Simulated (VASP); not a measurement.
Set up this calculation in VASP 6.6.1, as the native input.

```yaml
Task: single point
Functional: PBE0
Potentials_or_basis: VASP PAW PBE potentials, release 64 (Li_sv, H)
Cutoff: 520 eV
k_mesh: 8 × 8 × 8
Occupations: gaussian, width 0.01 eV
Spin: no spin polarisation
Dipole_correction: no
Grid_for_exact_exchange_PRECFOCK: Normal
Further_INCAR_settings: ALGO = Normal; EDIFF = 1e-06; NBANDS = 9
Share_of_exact_exchange: 0.25
```

Crystal: LiH.

```
Li H
1.0
     0.00000    1.99847    1.99847
     1.99847    0.00000    1.99847
     1.99847    1.99847    0.00000
Li H
1 1
Cartesian
  0.0000 0.0000 0.0000
  1.9985 1.9985 1.9985
```

The input as run:

POSCAR

```
LiH
1.0
    0.0000000000      1.9984726947      1.9984726947
    1.9984726947      0.0000000000      1.9984726947
    1.9984726947      1.9984726947      0.0000000000
Li H
1 1
Direct
    0.0000000000      0.0000000000      0.0000000000
    0.5000000000      0.5000000000      0.5000000000
```

INCAR.step1

```
PREC = Accurate
ENCUT = 520
EDIFF = 1E-5
ISMEAR = 0
SIGMA = 0.01
LREAL = F
LASPH = T
NELM = 80
ALGO = Normal
ISIF = 2
LWAVE = T
LCHARG = F
NBANDS = 9
GGA = PE
```

INCAR.step2

```
PREC = Accurate
ENCUT = 520
EDIFF = 1E-6
ISMEAR = 0
SIGMA = 0.01
LREAL = F
LASPH = T
NELM = 80
ALGO = Normal
ISIF = 2
LWAVE = F
LCHARG = F
GGA = PE
LHFCALC = T
AEXX = 0.25
PRECFOCK = Normal
NBANDS = 9
ISTART = 1
```

KPOINTS

```
Automatic mesh
0
Gamma
  8 8 8
```

Potentials or basis: VASP PAW PBE potentials, release 64 (Li_sv, H).

Launch:

```sh
$ cat potpaw_PBE.64/Li_sv/POTCAR potpaw_PBE.64/H/POTCAR > POTCAR
$ cp INCAR.step1 INCAR
$ mpirun -np 1 vasp_std > vasp.out
$ cp INCAR.step2 INCAR
$ mpirun -np 1 vasp_std > vasp.out
```

It gave:

| Quantity | Value |
| --- | --- |
| Band gap on the k mesh | 4.67 eV |

It took 92 s on 1 thread of Intel(R) Xeon(R) Platinum 8488C (Sapphire Rapids) (shared host), peak memory 0.14 GiB.
